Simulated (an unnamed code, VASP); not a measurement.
Ni: VASP beside the unnamed code

```
CELL_PARAMETERS angstrom
-1.44823 1.44823 1.25006
1.44823 -1.44823 1.25006
1.44823 1.44823 -1.25006
ATOMIC_POSITIONS crystal
Ni 0.00000 0.00000 0.00000
```

Alike in both runs: functional PBEsol; k mesh 22 × 22 × 22; occupations gaussian, width 0.1 eV; collinear spin.

The unnamed code relaxed the structure, and its values are those at the end. VASP's run is a single point on that final structure, the one shown.

|  | VASP | unnamed code |
| --- | --- | --- |
| version | VASP 6.6.1 | unnamed code |
| potentials or method | VASP PAW PBE potentials, release 64 (Ni_sv_GW) | scalar-relativistic, plane waves, PAW |
| plane-wave cutoff (eV) | 690 | 420 |
| valence electrons in the cell | 18 | 18 |

The unnamed code gave:

```
gap on the k mesh at the Fermi level (eV)                     : none
pressure (GPa)                                                : 0.0
net moment per atom (μB)                                      : 0.58
size of the moment on the site where the two differ most (μB) : 0.61
```

Task: What did VASP give for the same quantities?

Result: gap on the k mesh at the Fermi level (eV): none; pressure (GPa): -2.4; net moment per atom (μB): 0.58; size of the moment on the site where the two differ most (μB): 0.61.

VASP's potentials were made for PBE, not for PBEsol. Site moments also hang on the region over which each program counts them. A gap of «none» marks a metal or a gap that the smearing closes. The functional is the same, so the differences come from potentials, cutoffs and numerics.

Cost of the runs:

- unnamed code: 48 s of wall time on 1 thread of an Intel Xeon 6975P-C (Granite Rapids), started by `dft run input.yaml --threads 1 --pin off --max-ram 2560MiB --backend cpu --events-out ev --progress --plain --runs-dir out`.

Each time is that of a single run on a host shared with other jobs, which can slow it. The unnamed code's time covers its whole relaxation, of 4 steps. The unnamed code was a development build. These times show the scale of the cost.
